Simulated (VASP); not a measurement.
Si3Te: single point with PBE

Crystal: Si3Te.

```
Si Te
1.0
     0.00000    3.34094    3.34094
     3.34094    0.00000    3.34094
     3.34094    3.34094    0.00000
Si Te
3 1
Cartesian
  3.3409 3.3409 3.3409
  1.6705 1.6705 1.6705
  5.0114 5.0114 5.0114
  0.0000 0.0000 0.0000
```

```json
{"Program": "VASP 6.6.1", "Task": "single point", "Functional": "PBE", "Potentials or basis": "VASP PAW PBE potentials, release 64 (Si, Te)", "Cutoff": "500 eV", "k mesh": "12 × 12 × 12", "Occupations": "gaussian, width 0.1 eV", "Spin": "no spin polarisation"}
```

```json
{"Pressure": "0.0 GPa", "Band gap on the k mesh": "zero (bands 9 and 10 overlap by 3.80 eV)"}
```

Levels at points of the mesh, in eV from the Fermi level:
```tsv
k point	band 5	band 6	band 7	band 8	band 9	band 10	band 11	band 12	band 13	band 14
(0.00, 0.00, 0.00)	-3.80	-3.80	-2.40	-2.40	-2.40	-1.79	-1.05	-1.05	-1.05	2.66
(0.50, 0.00, 0.00)	-4.59	-4.59	-3.14	-3.14	0.22	0.94	2.26	2.26	2.88	2.88
(0.50, 0.50, 0.00)	-6.32	-6.32	1.28	1.28	1.68	2.17	2.17	2.26	3.54	3.72
```

It took 92 s on 1 thread of Intel(R) Xeon(R) Processor (Emerald Rapids), on a shared host, peak memory 0.25 GiB.

Caveat: spin-orbit coupling is left out, which moves the levels of the heavy elements.
